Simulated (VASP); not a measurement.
# ZrTeSe in VASP: a series of runs

Aim: see how the results for ZrTeSe move with the level of theory and the settings. Levels: PBE, r2SCAN, PBEsol. Tasks: single point.

Program: VASP 6.6.1. These are calculated values, not measurements. Logs are shortened: lines on timing, memory, paths and dates and some standing lists are left out, and cuts for length are marked.

### 1 The cell of the first run

The cell holds a slab with vacuum, 3 atoms: a = 3.827 Å, b = 3.827 Å, c = 31.629 Å, α = 90.00°, β = 90.00°, γ = 120.00°.

### 2 Single point, PBE, non-collinear spin, zero start, spin-orbit coupling

Input file INCAR:

```
SYSTEM = ZrTeSe
PREC = Accurate
ENCUT = 520
EDIFF = 1E-6
ISMEAR = -1
SIGMA = 0.02
LREAL = .FALSE.
LASPH = .TRUE.
NELM = 150
ALGO = Normal
ISIF = 2
LWAVE = .FALSE.
LCHARG = .FALSE.
MAGMOM = 0 0 0 0 0 0 0 0 0
LORBIT = 11
LSORBIT = .TRUE.
GGA_COMPAT = .FALSE.
LORBMOM = .TRUE.
LMAXMIX = 4
LDIPOL = .TRUE.
IDIPOL = 3
DIPOL = 0.5 0.5 0.285
GGA = PE
NBANDS = 37
```

Input file KPOINTS:

```
Automatic mesh
0
G
  6 6 1
  0 0 0
```

Input file POSCAR:

```
ZrTeSe
1.0
    3.8274347994      0.0000000000      0.0000000000
   -1.9137173997      3.3146557676      0.0000000000
    0.0000000000      0.0000000000     31.6293141208
Zr Se Te
1 1 1
Direct
    0.3333333333      0.6666666667      0.2886784345
    0.6666666667      0.3333333333      0.3378524831
    0.6666666667      0.3333333333      0.2271075742
```

Potentials or basis: VASP PAW PBE potentials, release 64 (Zr_sv, Se, Te).

On the command line:

```console
$ cat potpaw_PBE.64/Zr_sv/POTCAR potpaw_PBE.64/Se/POTCAR potpaw_PBE.64/Te/POTCAR > POTCAR
$ mpirun -np 1 vasp_ncl > vasp.out
```

OUTCAR:

```text
SYSTEM = ZrTeSe
   PREC = Accurate
   ENCUT = 520
   EDIFF = 1E-6
   ISMEAR = -1
   LREAL = .FALSE.
   LASPH = .TRUE.
   NELM = 150
   ISIF = 2
   LORBIT = 11
   LSORBIT = .TRUE.
   GGA = PE

 ion  position               nearest neighbor table
   1  0.333  0.667  0.289-   2 2.70   2 2.70   2 2.70   3 2.95   3 2.95   3 2.95
   2  0.667  0.333  0.338-   1 2.70   1 2.70   1 2.70
   3  0.667  0.333  0.227-   1 2.95   1 2.95   1 2.95

  LATTYP: Found a hexagonal cell.
 ALAT       =     3.8274347994
 C/A-ratio  =     8.2638413921

  Lattice vectors:

 A1 = (   3.8274347994,   0.0000000000,   0.0000000000)
 A2 = (  -1.9137173997,   3.3146557676,   0.0000000000)
 A3 = (   0.0000000000,   0.0000000000,  31.6293141208)

Analysis of symmetry for initial positions (statically):
=====================================================================
 Subroutine PRICEL returns:
 Original cell was already a primitive cell.

 Routine SETGRP: Setting up the symmetry group for a
 hexagonal supercell.

 Subroutine GETGRP returns: Found  6 space group operations
 (whereof  6 operations were pure point group operations)
 out of a pool of 24 trial point group operations.

The static configuration has the point symmetry C_3v.

Analysis of symmetry for dynamics (positions and initial velocities):
=====================================================================
 Subroutine PRICEL returns:
 Original cell was already a primitive cell.

 Routine SETGRP: Setting up the symmetry group for a
 hexagonal supercell.

 Subroutine GETGRP returns: Found  6 space group operations
 (whereof  6 operations were pure point group operations)
 out of a pool of 24 trial point group operations.

The dynamic configuration has the point symmetry C_3v.

Analysis of structural, dynamic, and magnetic symmetry:
=====================================================================
 Subroutine PRICEL returns:
 Original cell was already a primitive cell.

 Routine SETGRP: Setting up the symmetry group for a
 hexagonal supercell.

 Subroutine GETGRP returns: Found  6 space group operations
 (whereof  6 operations were pure point group operations)
 out of a pool of 24 trial point group operations.

The overall configuration has the point symmetry C_3v.

 Subroutine INISYM returns: Found  6 space group operations
 (whereof  6 operations are pure point group operations),
 and found     1 'primitive' translations

----------------------------------------------------------------------------------------

                                     Primitive cell

  volume of cell :     401.2694

  direct lattice vectors                    reciprocal lattice vectors
     3.827434799  0.000000000  0.000000000     0.261271596  0.150845226  0.000000000
    -1.913717400  3.314655768  0.000000000     0.000000000  0.301690453  0.000000000
     0.000000000  0.000000000 31.629314121     0.000000000  0.000000000  0.031616240

  length of vectors
     3.827434799  3.827434799 31.629314121     0.301690453  0.301690453  0.031616240

  position of ions in fractional coordinates (direct lattice)
     0.333333333  0.666666667  0.288678434
     0.666666667  0.333333333  0.337852483
     0.666666667  0.333333333  0.227107574

  ion indices of the primitive-cell ions
   primitive index   ion index
                 1           1
                 2           2
                 3           3

----------------------------------------------------------------------------------------

 KPOINTS: Automatic mesh

Automatic generation of k-mesh.
 Grid dimensions read from file:
 generate k-points for:    6    6    1

 Generating k-lattice:

  Cartesian coordinates                     Fractional coordinates (reciprocal lattice)
     0.043545266  0.025140871  0.000000000     0.166666667  0.000000000  0.000000000
     0.000000000  0.050281742  0.000000000     0.000000000  0.166666667  0.000000000
[... 90 lines left out ...]
  ---------------------------------------------------
  ext. energy  EPLUGINS =         0.00000000
  ---------------------------------------------------
  free energy    TOTEN  =       -18.38086333 eV

  energy without entropy =      -18.38085998  energy(sigma->0) =      -18.38086166

 E-fermi :  -3.1123     XC(G=0):  -2.3466

 val. band max:       -3.2900030337   @ k =   0.0000   0.0000   0.0000
 cond. band min:      -2.9020834381   @ k =   0.5000   0.0000   0.0000
 fundamental gap:      0.3879195956
 Fermi energy:        -3.1122775859

 k-point     1 :       0.0000    0.0000    0.0000
  band No.  band energies     occupation
      1     -52.4548      1.00000
      2     -52.4548      1.00000
      3     -31.6046      1.00000
      4     -31.6046      1.00000
      5     -29.8835      1.00000
      6     -29.8835      1.00000
[... 379 lines left out ...]
     35       2.7060      0.00000
     36       2.7577      0.00000
 [bands above 36 left out]

------------------------ aborting loop because EDIFF is reached ----------------------------------------

 vacuum level on the upper side and lower side of the slab       (xc-potential included)        -0.058         0.059

  FORCE on cell =-STRESS in cart. coord.  units (eV):
  Direction    XX          YY          ZZ          XY          YZ          ZX
  --------------------------------------------------------------------------------------
  -------------------------------------------------------------------------------------
  Total        0.0588854      0.0588854      0.5354494     -0.0000000      0.0000000     -0.0000000
  in kB        0.2351159      0.2351159      2.1379276     -0.0000000      0.0000000     -0.0000000
  external PRESSURE =       0.8693865 kB  Pullay stress =       0.0000000 kB

 VOLUME and BASIS-vectors are now :
 -----------------------------------------------------------------------------
  energy-cutoff  :      520.00
  volume of cell :      401.27
      direct lattice vectors                 reciprocal lattice vectors
     3.827434799  0.000000000  0.000000000     0.261271596  0.150845226  0.000000000
    -1.913717400  3.314655768  0.000000000     0.000000000  0.301690453  0.000000000
     0.000000000  0.000000000 31.629314121     0.000000000  0.000000000  0.031616240

 POSITION                                       TOTAL-FORCE (eV/Angst)
 -----------------------------------------------------------------------------------
     -0.00000      2.20977      9.13070        -0.000000      0.000000      0.101325
      1.91372      1.10489     10.68604         0.000000     -0.000000      0.100189
      1.91372      1.10489      7.18326        -0.000000      0.000000     -0.201514
 -----------------------------------------------------------------------------------
    total drift:                                0.000000     -0.000000     -0.000080

  FREE ENERGIE OF THE ION-ELECTRON SYSTEM (eV)
  ---------------------------------------------------
  free  energy   TOTEN  =       -18.3808633306 eV

  energy  without entropy=      -18.3808599813  energy(sigma->0) =      -18.38086166

 vacuum level on the upper side and lower side of the slab         2.197         2.316

 orbital moment (x)

 # of ion     p       d       tot
 ----------------------------------------
  1         0.000   0.000   0.000
  2         0.000  -0.000  -0.000
  3         0.000   0.000   0.000
 ----------------------------------------
            0.000   0.000   0.000

 orbital moment (y)

 # of ion     p       d       tot
 ----------------------------------------
  1         0.000   0.000   0.000
  2        -0.000  -0.000  -0.000
  3        -0.000   0.000  -0.000
 ----------------------------------------
           -0.000   0.000  -0.000

 orbital moment (z)

 # of ion     p       d       tot
 ----------------------------------------
  1         0.000   0.000   0.000
  2         0.000  -0.000  -0.000
  3         0.000   0.000   0.000
 ----------------------------------------
            0.000   0.000   0.000

 Spin-Orbit-Coupling matrix elements

 Ion:    1  E_soc:     -0.1482886
 l=   1
     0.0000000    -0.0229402    -0.0234548
    -0.0229402     0.0000000    -0.0229402
    -0.0234548    -0.0229402     0.0000000
 l=   2
     0.0000000    -0.0003732     0.0000000    -0.0003732    -0.0012793
    -0.0003732     0.0000000    -0.0009041    -0.0002287    -0.0003732
     0.0000000    -0.0009041     0.0000000    -0.0009041     0.0000000
    -0.0003732    -0.0002287    -0.0009041     0.0000000    -0.0003732
    -0.0012793    -0.0003732     0.0000000    -0.0003732     0.0000000
 l=   3
     0.0000000     0.0000000     0.0000000     0.0000000     0.0000000     0.0000000     0.0000000
     0.0000000     0.0000000     0.0000000     0.0000000     0.0000000     0.0000000     0.0000000
     0.0000000     0.0000000     0.0000000     0.0000000     0.0000000     0.0000000     0.0000000
     0.0000000     0.0000000     0.0000000     0.0000000     0.0000000     0.0000000     0.0000000
[... 29 lines left out ...]
 l=   2
     0.0000000    -0.0000132     0.0000000    -0.0000132    -0.0000700
    -0.0000132     0.0000000    -0.0000258     0.0000453    -0.0000132
     0.0000000    -0.0000258     0.0000000    -0.0000258     0.0000000
    -0.0000132     0.0000453    -0.0000258     0.0000000    -0.0000132
    -0.0000700    -0.0000132     0.0000000    -0.0000132     0.0000000
 l=   3
     0.0000000     0.0000000     0.0000000     0.0000000     0.0000000     0.0000000     0.0000000
     0.0000000     0.0000000     0.0000000     0.0000000     0.0000000     0.0000000     0.0000000
     0.0000000     0.0000000     0.0000000     0.0000000     0.0000000     0.0000000     0.0000000
     0.0000000     0.0000000     0.0000000     0.0000000     0.0000000     0.0000000     0.0000000
     0.0000000     0.0000000     0.0000000     0.0000000     0.0000000     0.0000000     0.0000000
     0.0000000     0.0000000     0.0000000     0.0000000     0.0000000     0.0000000     0.0000000
     0.0000000     0.0000000     0.0000000     0.0000000     0.0000000     0.0000000     0.0000000

 total charge

# of ion       s       p       d       tot
------------------------------------------
    1        2.159   5.985   1.541   9.685
    2        1.460   2.394   0.027   3.882
    3        1.379   2.012   0.031   3.422
--------------------------------------------------
tot          4.998  10.392   1.598  16.989

 magnetization (x)

# of ion       s       p       d       tot
------------------------------------------
    1        0.000   0.000   0.000   0.000
    2        0.000   0.000   0.000   0.000
    3       -0.000   0.000   0.000  -0.000
--------------------------------------------------
tot         -0.000   0.000   0.000   0.000

 magnetization (y)

# of ion       s       p       d       tot
------------------------------------------
    1        0.000   0.000   0.000   0.000
    2        0.000   0.000   0.000   0.000
    3        0.000   0.000   0.000   0.000
--------------------------------------------------
tot          0.000   0.000   0.000   0.000

 magnetization (z)

# of ion       s       p       d       tot
------------------------------------------
    1       -0.000   0.000   0.000  -0.000
    2        0.000   0.000   0.000   0.000
    3       -0.000  -0.000   0.000  -0.000
--------------------------------------------------
tot         -0.000  -0.000   0.000  -0.000
```

Run time: 6.9 min. Hardware: 1 thread of Intel Xeon 6975P-C (Granite Rapids), shared host; peak memory 1.3 GiB.

Results:

```
Free energy                                           : -18.3809 eV
Largest force                                         : 0.202 eV/Å
Net moment                                            : 0.00 μB per cell
Valence electrons inside the program's atomic spheres : Zr 9.69; Se 3.88; Te 3.42
```

Forces on the atoms (eV/Å):
```
Zr   0.000  0.000  0.101
Se   0.000  0.000  0.100
Te   0.000  0.000 -0.202
```

Moments on the atoms (μB; x, y, z):
```
Zr  0.00 0.00 0.00
Se  0.00 0.00 0.00
Te  0.00 0.00 0.00
```

### 3 Single point, PBE

Input file INCAR:

```
SYSTEM = ZrTeSe
PREC     = Accurate       ! precision mode
ENCUT    = 520            ! plane-wave cutoff, eV
EDIFF    = 1E-6           ! SCF threshold, eV
ISMEAR   = 0              ! smearing method
SIGMA    = 0.01           ! smearing width, eV
LREAL    = .FALSE.        ! projectors in reciprocal space
LASPH    = .TRUE.         ! aspherical terms in the spheres
NELM     = 80             ! most SCF steps
ALGO     = Normal         ! electronic algorithm
ISIF     = 2              ! what is computed and relaxed
LWAVE    = .FALSE.        ! write WAVECAR
LCHARG   = .FALSE.        ! write CHGCAR
LDIPOL   = .TRUE.       
IDIPOL   = 3            
DIPOL    = 0.5 0.5 0.285
GGA      = PE             ! functional
NBANDS   = 19             ! bands
```

KPOINTS is that of step 2.

POSCAR is that of step 2.

Potentials or basis: VASP PAW PBE potentials, release 64 (Zr_sv, Se, Te).

On the command line:

```console
$ cat potpaw_PBE.64/Zr_sv/POTCAR potpaw_PBE.64/Se/POTCAR potpaw_PBE.64/Te/POTCAR > POTCAR
$ mpirun -np 1 vasp_std > vasp.out
```

Run time: 79 s. Hardware: 1 thread of Intel Xeon 6975P-C (Granite Rapids), shared host; peak memory 0.47 GiB.

It converged, with:

```yaml
Free_energy: -18.1822 eV
Largest_force: 0.188 eV/Å
Band_gap_on_the_k_mesh: 0.52 eV, indirect (least direct gap 0.82 eV)
```

Forces in eV/Å, atoms in the order of the input:
```
Zr   0.000  0.000  0.091
Se   0.000  0.000  0.096
Te   0.000  0.000 -0.188
```

Levels at points of the mesh, in eV from the valence-band top:
| k point | band 8 | band 9 | band 10 | band 11 | band 12 | band 13 | band 14 | band 15 | band 16 | band 17 |
| --- | --- | --- | --- | --- | --- | --- | --- | --- | --- | --- |
| (0.00, 0.00, 0.00) | -1.79 | -1.79 | -0.75 | 0.00 | 0.00 | 1.71 | 3.18 | 3.18 | 3.43 | 3.43 |
| (0.50, 0.00, 0.00) | -3.08 | -2.65 | -2.00 | -0.59 | -0.30 | 0.52 | 2.93 | 3.18 | 3.84 | 4.58 |

Caveat: spin-orbit coupling is left out, which moves the levels of the heavy elements.

### 4 Single point, r2SCAN

POSCAR is that of step 3.

Input file INCAR.step1:

```
SYSTEM = ZrTeSe
PREC = Accurate ; ENCUT = 520
ISMEAR = 0 ; SIGMA = 0.01
LREAL = .False. ; LASPH = .True.
NELM = 80 ; LDIPOL = .True.
IDIPOL = 3 ; DIPOL = 0.5 0.5 0.285
NBANDS = 19 ; GGA = PE
ALGO = Normal ; EDIFF = 1E-4
LWAVE = .True. ; LCHARG = .False.
```

Input file INCAR.step2:

```
SYSTEM = ZrTeSe
PREC = Accurate ; ENCUT = 520
EDIFF = 1E-6 ; ISMEAR = 0
SIGMA = 0.01 ; LREAL = .False.
LASPH = .True. ; NELM = 80
ALGO = Normal ; ISIF = 2
LWAVE = .False. ; LCHARG = .True.
LDIPOL = .True. ; IDIPOL = 3
DIPOL = 0.5 0.5 0.285 ; METAGGA = R2SCAN
LMIXTAU = .True. ; LELF = .True.
LVHAR = .True. ; LVACPOTAV = .True.
NBANDS = 19 ; ISTART = 1
```

Input file KPOINTS:

```
regular mesh
0
Gamma
  6 6 1
  0 0 0
```

On the command line:

```console
$ cat potpaw_PBE.64/Zr_sv/POTCAR potpaw_PBE.64/Se/POTCAR potpaw_PBE.64/Te/POTCAR > POTCAR
$ cp INCAR.step1 INCAR
$ mpirun -np 1 vasp_std > vasp.out
$ cp INCAR.step2 INCAR
$ mpirun -np 1 vasp_std > vasp.out
```

Run time: 4.7 min. Hardware: 1 thread of Intel Xeon 6975P-C (Granite Rapids), shared host; peak memory 0.53 GiB.

It converged, with:

| Item | Value |
| --- | --- |
| Free energy | -65.9860 eV |
| Largest force | 0.006 eV/Å |
| Band gap on the k mesh | 0.79 eV, indirect (least direct gap 1.13 eV) |

Forces in eV/Å, atoms in the order of the input:
```
Zr   0.000  0.000 -0.004
Se   0.000  0.000 -0.002
Te   0.000  0.000  0.006
```

Levels at points of the mesh, in eV from the valence-band top:
| k point | band 10 | band 11 | band 12 | band 13 | band 14 | band 15 |
| --- | --- | --- | --- | --- | --- | --- |
| (0.00, 0.00, 0.00) | -0.77 | 0.00 | 0.00 | 2.05 | 3.39 | 3.39 |
| (0.50, 0.00, 0.00) | -2.12 | -0.63 | -0.35 | 0.78 | 3.21 | 3.55 |

Caveat: the PAW data sets were made with another functional, which shifts forces and pressure a little; spin-orbit coupling is left out, which moves the levels of the heavy elements.

(Continued in part 2 of 2.)
